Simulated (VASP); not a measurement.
# Be (Im-3m) in VASP: a series of runs

Runs on Be. Level: PBE. Tasks: single point.

Everything below comes from runs of VASP 6.6.1. Logs are shortened: lines on timing, memory, paths and dates and some standing lists are left out, and cuts for length are marked.

## Step 1: The cell of the first run

The structure is cubic, space group Im-3m (No. 229). The conventional cell has a = 2.467 Å, b = 2.467 Å, c = 2.467 Å, α = 90.00°, β = 90.00°, γ = 90.00°. Be (site symmetry m-3m) has 14 Be at 2.14 to 2.47 Å within 2.8 Å.

This isn't the form of Be at room conditions, which is hcp.

## Step 2: Single point, PBE (7.50 Å³/atom)

Contents of INCAR:

```
ALGO     = Normal         # electronic algorithm
EDIFF    = 1E-7           # SCF threshold, eV
ENCUT    = 520            # plane-wave cutoff, eV
GGA      = PE             # functional
ISIF     = 2              # what is computed and relaxed
ISMEAR   = -1             # smearing method
LASPH    = True           # aspherical terms in the spheres
LCHARG   = False          # write CHGCAR
LREAL    = False          # projectors in reciprocal space
LWAVE    = False          # write WAVECAR
NBANDS   = 7              # bands
NELM     = 80             # most SCF steps
PREC     = Accurate       # precision mode
SIGMA    = 0.05           # smearing width, eV
```

Contents of KPOINTS:

```
k-points
0
Gamma
  20 20 20
```

Contents of POSCAR:

```
Be
1.0
   -1.2333381351      1.2333381351      1.2333381351
    1.2333381351     -1.2333381351      1.2333381351
    1.2333381351      1.2333381351     -1.2333381351
Be
1
Direct
    0.0000000000      0.0000000000      0.0000000000
```

Potentials or basis: VASP PAW PBE potentials, release 64 (Be).

On the command line:

```bash
$ cat potpaw_PBE.64/Be/POTCAR > POTCAR
$ mpirun -np 1 vasp_std > vasp.out
```

OUTCAR:

```text
EDIFF = 1E-7
   ENCUT = 520
   GGA = PE
   ISIF = 2
   ISMEAR = -1
   LASPH = True
   LREAL = False
   NELM = 80
   PREC = Accurate

 ion  position               nearest neighbor table
   1  0.000  0.000  0.000-

  LATTYP: Found a body centered cubic cell.
 ALAT       =     2.4666762702

  Lattice vectors:

 A1 = (  -1.2333381351,   1.2333381351,   1.2333381351)
 A2 = (   1.2333381351,  -1.2333381351,   1.2333381351)
 A3 = (   1.2333381351,   1.2333381351,  -1.2333381351)

Analysis of symmetry for initial positions (statically):
=====================================================================
 Subroutine PRICEL returns:
 Original cell was already a primitive cell.

 Routine SETGRP: Setting up the symmetry group for a
 body centered cubic supercell.

 Subroutine GETGRP returns: Found 48 space group operations
 (whereof 48 operations were pure point group operations)
 out of a pool of 48 trial point group operations.

The static configuration has the point symmetry O_h .

Analysis of symmetry for dynamics (positions and initial velocities):
=====================================================================
 Subroutine PRICEL returns:
 Original cell was already a primitive cell.

 Routine SETGRP: Setting up the symmetry group for a
 body centered cubic supercell.

 Subroutine GETGRP returns: Found 48 space group operations
 (whereof 48 operations were pure point group operations)
 out of a pool of 48 trial point group operations.

The dynamic configuration has the point symmetry O_h .

 Subroutine INISYM returns: Found 48 space group operations
 (whereof 48 operations are pure point group operations),
 and found     1 'primitive' translations

----------------------------------------------------------------------------------------

                                     Primitive cell

  volume of cell :       7.5042

  direct lattice vectors                    reciprocal lattice vectors
    -1.233338135  1.233338135  1.233338135     0.000000000  0.405403827  0.405403827
     1.233338135 -1.233338135  1.233338135     0.405403827  0.000000000  0.405403827
     1.233338135  1.233338135 -1.233338135     0.405403827  0.405403827  0.000000000

  length of vectors
     2.136204313  2.136204313  2.136204313     0.573327590  0.573327590  0.573327590

  position of ions in fractional coordinates (direct lattice)
     0.000000000  0.000000000  0.000000000

  ion indices of the primitive-cell ions
   primitive index   ion index
[... 73 lines left out ...]
   EDIFF  = 0.1E-06   stopping-criterion for ELM
   LREAL  =      F    real-space projection
   EDIFFG = 0.1E-05   stopping-criterion for IOM
   NSW    =      0    number of steps for IOM
   IBRION =     -1    ionic relax: 0-MD 1-quasi-New 2-CG
   NFREE  =      0    steps in history (QN), initial steepest desc. (CG)
   ISIF   =      2    stress and relaxation
   ISYM   =      2    0-nonsym 1-usesym 2-fastsym
   POTIM  = 0.5000    time-step for ionic-motion
   TEBEG  =    0.0;   TEEND  =   0.0 temperature during run
   PSTRESS=    0.0 pullay stress
   NELECT =       2.0000    total number of electrons
   NUPDOWN=      -1.0000    fix difference up-down
   EMIN   =  10.00;   EMAX   =-10.00  energy-range for DOS
   EFERMI =   0.00;   METHOD = LEGACY
   ISMEAR =    -1;   SIGMA  =   0.05  broadening in eV -4-tet -1-fermi 0-gaus
   EFERMI_NEDOS =   21; number of points for ismear=-14 and -15
   IALGO  =     38    algorithm
   IMIX   =      4    mixing-type and parameters
     AMIX     =   0.40;   BMIX     =  1.00
     AMIX_MAG =   1.60;   BMIX_MAG =  1.00
  volume/ion in A,a.u.               =       7.50        50.64
  Fermi-wavevector in a.u.,A,eV,Ry     =   1.053536  1.990894 15.101622  1.109938
  Thomas-Fermi vector in A             =   2.188661
   LORBIT       =      0    0 simple, 1 ext, 2 COOP (PROOUT), +10 PAW based schemes
   GGA     = PE    functional components
   LHFCALC =     F    Hartree Fock is set to
   AEXX    =    0.0000 exact exchange contribution
   IVDW    =     0    specifies the selected vdW correction
   LEPSILON=     F    determine dielectric tensor
   LRPA    =     F    only Hartree local field effects (RPA)
 non-spin polarized calculation
  energy-cutoff  :      520.00
  volume of cell :        7.50
 maximum number of plane-waves:       236
   NGX =  7   NGY =  7   NGZ =  7

 number of electron       2.0000000 magnetization

 Free energy of the ion-electron system (eV)
  ---------------------------------------------------
  ext. energy  EPLUGINS =         0.00000000
  ---------------------------------------------------
  free energy    TOTEN  =        -3.66267964 eV

  energy without entropy =       -3.66158976  energy(sigma->0) =       -3.66213470

 E-fermi :   8.3337     XC(G=0): -10.7849

 val. band max:        8.3128731521   @ k =  -0.3500  -0.4000   0.0500
 cond. band min:       8.3465515433   @ k =   0.3000   0.2500   0.1500
 fundamental gap:      0.0336783911
 Fermi energy:         8.3336649959

 k-point     1 :       0.0000    0.0000    0.0000
  band No.  band energies     occupation
      1      -4.1801      2.00000
      2      28.4572      0.00000
      3      28.4572      0.00000
      4      28.4572      0.00000
      5      39.9979      0.00000
      6      39.9979      0.00000
      7      39.9979      0.00000
[... 221 lines left out ...]
 k-point    24 :       0.2500    0.1000    0.0000
  band No.  band energies     occupation
      1      -0.7054      2.00000
      2      16.2081      0.00000
      3      21.3122      0.00000
      4      24.1662      0.00000
      5      33.7745      0.00000
      6      34.7847      0.00000
      7      41.8300      0.00000

 [... further k-points ...]

------------------------ aborting loop because EDIFF is reached ----------------------------------------

  FORCE on cell =-STRESS in cart. coord.  units (eV):
  Direction    XX          YY          ZZ          XY          YZ          ZX
  --------------------------------------------------------------------------------------
  -------------------------------------------------------------------------------------
  Total        0.2617776      0.2617776      0.2617776      0.0000000     -0.0000000      0.0000000
  in kB       55.8903244     55.8903244     55.8903244      0.0000000     -0.0000000      0.0000000
  external PRESSURE =      55.8903244 kB  Pullay stress =       0.0000000 kB

 VOLUME and BASIS-vectors are now :
 -----------------------------------------------------------------------------
  energy-cutoff  :      520.00
  volume of cell :        7.50
      direct lattice vectors                 reciprocal lattice vectors
    -1.233338135  1.233338135  1.233338135     0.000000000  0.405403827  0.405403827
     1.233338135 -1.233338135  1.233338135     0.405403827  0.000000000  0.405403827
     1.233338135  1.233338135 -1.233338135     0.405403827  0.405403827  0.000000000

 POSITION                                       TOTAL-FORCE (eV/Angst)
 -----------------------------------------------------------------------------------
      0.00000      0.00000      0.00000         0.000000      0.000000     -0.000000
 -----------------------------------------------------------------------------------
    total drift:                               -0.000000      0.000000     -0.000000

  FREE ENERGIE OF THE ION-ELECTRON SYSTEM (eV)
  ---------------------------------------------------
  free  energy   TOTEN  =        -3.6626796399 eV

  energy  without entropy=       -3.6615897622  energy(sigma->0) =       -3.66213470
```

OSZICAR:

```text
N       E                     dE             d eps       ncg     rms          rms(c)
DAV:   1    -0.237606582919E+01   -0.23761E+01   -0.12242E+03  3906   0.238E+02
DAV:   2    -0.369486482720E+01   -0.13188E+01   -0.12745E+01  4928   0.266E+01
DAV:   3    -0.369676475899E+01   -0.18999E-02   -0.18997E-02  4109   0.913E-01
DAV:   4    -0.369676503225E+01   -0.27326E-06   -0.27294E-06  5411   0.114E-02
DAV:   5    -0.369676503257E+01   -0.31942E-09   -0.32089E-10  4130   0.539E-05    0.820E-01
DAV:   6    -0.367204076611E+01    0.24724E-01   -0.30508E-03  3969   0.548E-01    0.506E-01
DAV:   7    -0.366270064533E+01    0.93401E-02   -0.29154E-03  3829   0.565E-01    0.195E-02
DAV:   8    -0.366267953257E+01    0.21113E-04   -0.78510E-06  4067   0.238E-02    0.763E-03
DAV:   9    -0.366267959657E+01   -0.64003E-07   -0.11246E-06  4333   0.752E-03    0.436E-04
DAV:  10    -0.366267963985E+01   -0.43281E-07   -0.14946E-09  2779   0.330E-04
   1 F= -.36626796E+01 E0= -.36621347E+01  d E =-.108988E-02
```

It took 7.5 s on 1 thread of Intel Xeon 8259CL, shared host; peak memory 0.11 GiB.

What came out:

```yaml
Free_energy: -3.6627 eV
Pressure: 5.6 GPa
Band_gap_on_the_k_mesh: zero (bands 1 and 2 overlap by 5.47 eV)
```

Caveat: the cell stands under pressure.

## Step 3: Single point, PBE (7.66 Å³/atom)

This run uses another cell than the first one, of 7.66 Å³/atom.

Contents of INCAR:

```
ALGO = Normal
EDIFF = 1E-7
ENCUT = 520
GGA = PE
ISIF = 2
ISMEAR = -1
LASPH = True
LCHARG = False
LREAL = False
LWAVE = False
NBANDS = 7
NELM = 100
PREC = Accurate
SIGMA = 0.05
```

KPOINTS is that of step 2.

Contents of POSCAR:

```
Be
1.0
   -1.2418441842      1.2418441842      1.2418441842
    1.2418441842     -1.2418441842      1.2418441842
    1.2418441842      1.2418441842     -1.2418441842
Be
1
Direct
    0.0000000000      0.0000000000      0.0000000000
```

Potentials or basis: VASP PAW PBE potentials, release 64 (Be).

On the command line:

```bash
$ cat potpaw_PBE.64/Be/POTCAR > POTCAR
$ mpirun -np 1 vasp_std > vasp.out
```

It took 6.9 s on 1 thread of Intel Xeon 8259CL, shared host; peak memory 0.11 GiB.

Results (log left out):

```yaml
Free_energy: -3.6667 eV
Pressure: 2.7 GPa
Band_gap_on_the_k_mesh: zero (bands 1 and 2 overlap by 5.38 eV)
```

Levels at points of the mesh, in eV from the Fermi level:
```csv
k point,band 1,band 2,band 3,band 4
"(0.00, 0.00, 0.00)",-12.39,19.78,19.78,19.78
"(0.50, 0.00, 0.00)",-5.32,0.46,12.52,15.77
"(0.50, 0.50, 0.50)",4.06,4.06,4.06,9.94
```

## Step 4: Single point, PBE

This run uses another cell than the first one, of 7.82 Å³/atom.

Contents of INCAR:

```
SYSTEM = Be
  ALGO = Normal
  EDIFF = 1E-6
  ENCUT = 520
  GGA = PE
  ISIF = 2
  ISMEAR = -1
  LASPH = .TRUE.
  LCHARG = .FALSE.
  LREAL = .FALSE.
  LWAVE = .FALSE.
  NBANDS = 7
  NELM = 60
  PREC = Accurate
  SIGMA = 0.05
```

Contents of KPOINTS:

```
k-points
0
G
  20 20 20
  0 0 0
```

Contents of POSCAR:

```
Be
1.0
   -1.2502352778      1.2502352778      1.2502352778
    1.2502352778     -1.2502352778      1.2502352778
    1.2502352778      1.2502352778     -1.2502352778
Be
1
Direct
    0.0000000000      0.0000000000      0.0000000000
```

On the command line:

```bash
$ cat potpaw_PBE.64/Be/POTCAR > POTCAR
$ mpirun -np 1 vasp_std > vasp.out
```

Wall time 6 s (1 thread of Intel Xeon 8259CL, shared host); peak memory 0.12 GiB.

Results (log left out):

```
Free energy            : -3.6681 eV
Pressure               : 0.1 GPa
Band gap on the k mesh : zero (bands 1 and 2 overlap by 5.29 eV)
```

Levels at points of the mesh, in eV from the Fermi level:
```tsv
k point	band 1	band 2	band 3	band 4	band 5	band 6
(0.00, 0.00, 0.00)	-12.28	19.45	19.45	19.45	30.84	30.84
(0.50, 0.00, 0.00)	-5.24	0.40	12.31	15.53	20.47	26.35
(0.50, 0.50, 0.50)	3.99	3.99	3.99	9.84	9.84	18.48
```

[end of part 1 of 2]
